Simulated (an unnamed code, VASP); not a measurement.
## Two plane-wave programs on Ga3S2

INCAR

```
SYSTEM = Ga3S2
ALGO = Normal
EDIFF = 1E-7
EDIFFG = -0.04
ENCUT = 600
GGA = PE
IBRION = 2
ISIF = 3
ISMEAR = 0
LASPH = .True.
LCHARG = .False.
LREAL = .False.
LWAVE = .False.
NELM = 60
NSW = 90
PREC = Accurate
SIGMA = 0.1
```

KPOINTS

```
k-points
0
Gamma
  6 6 4
  0 0 0
```

Contents of POSCAR:

```
Ga3S2
1.0
    5.6343732372      0.0000000000      0.0000000000
   -2.8171866186      4.8795103578      0.0000000000
    0.0000000000      0.0000000000      4.5019813465
Ga S
3 2
Direct
    0.3333333333      0.6666666667      0.5000000000
    0.6666666667      0.3333333333      0.5000000000
    0.0000000000      0.0000000000      0.5000000000
    0.3333333333      0.6666666667      0.0000000000
    0.6666666667      0.3333333333      0.0000000000
```

Input for the unnamed code:

```yaml
crystal:
  lattice:
    - [5.6343732372, 0.0, 0.0]
    - [-2.8171866186, 4.8795103578, 0.0]
    - [0.0, 0.0, 4.5019813465]
  atoms:
    - { symbol: Ga, position: [0.3333333333, 0.6666666667, 0.5] }
    - { symbol: Ga, position: [0.6666666667, 0.3333333333, 0.5] }
    - { symbol: Ga, position: [0.0, 0.0, 0.5] }
    - { symbol: S, position: [0.3333333333, 0.6666666667, 0.0] }
    - { symbol: S, position: [0.6666666667, 0.3333333333, 0.0] }
basis:
  ecutwfc: 420
kpoints:
  mp_grid: { grid: [6, 6, 4] }
hamiltonian:
  xc: pbe
scf:
  occupations: { method: gaussian, width: 0.1 }
  lower_state_search: "off"
output:
  forces: true
  stress: true
  eigenvalues: true
relax:
  adjacent_minimum: "off"
  f_tol: 0.04
  max_steps: 70
  cell: { stress_tol: 0.4 }
```

Alike in both runs: task relaxation of cell and atoms; functional PBE; k mesh 6 × 6 × 4; occupations gaussian, width 0.1 eV; no spin polarisation.

|  | VASP | unnamed code |
| --- | --- | --- |
| version | VASP 6.6.1 | unnamed code |
| potentials or method | VASP PAW PBE potentials, release 64 (Ga_d, S) | scalar-relativistic, plane waves, PAW |
| plane-wave cutoff (eV) | 600 | 420 |
| valence electrons in the cell | 51 | 51 |

```tsv
	VASP	unnamed code	unnamed code less VASP
gap on the k mesh at the Fermi level, each at its own relaxed structure (eV)	none	none	-
relaxed volume (Å³/atom)	20.38	20.27	-0.109
relaxed length of the cell vector where the two differ most in proportion (Å)	4.861	4.850	-0.0113
```

A gap of «none» marks a metal or a gap that the smearing closes.

Noted on VASP's run: the volume moved by over 15 %.

Time and hardware:

|  | unnamed code | VASP |
| --- | --- | --- |
| wall time | 126 s | not given |
| run on | 1 thread | 1 core |
| processor | AMD EPYC (Zen 3) | AMD EPYC 7R13 (Zen 3) |
| launch command | `dft run input.yaml --threads 1 --pin off --max-ram 2560MiB --backend cpu --events-out ev --progress --plain --runs-dir out` | `mpirun -np 1 vasp_std > vasp.out` |

Each run was timed once on a shared host, so it is rough. The unnamed code's time covers its whole relaxation, of 9 steps. The unnamed code was a development build. These times show the scale of the cost.
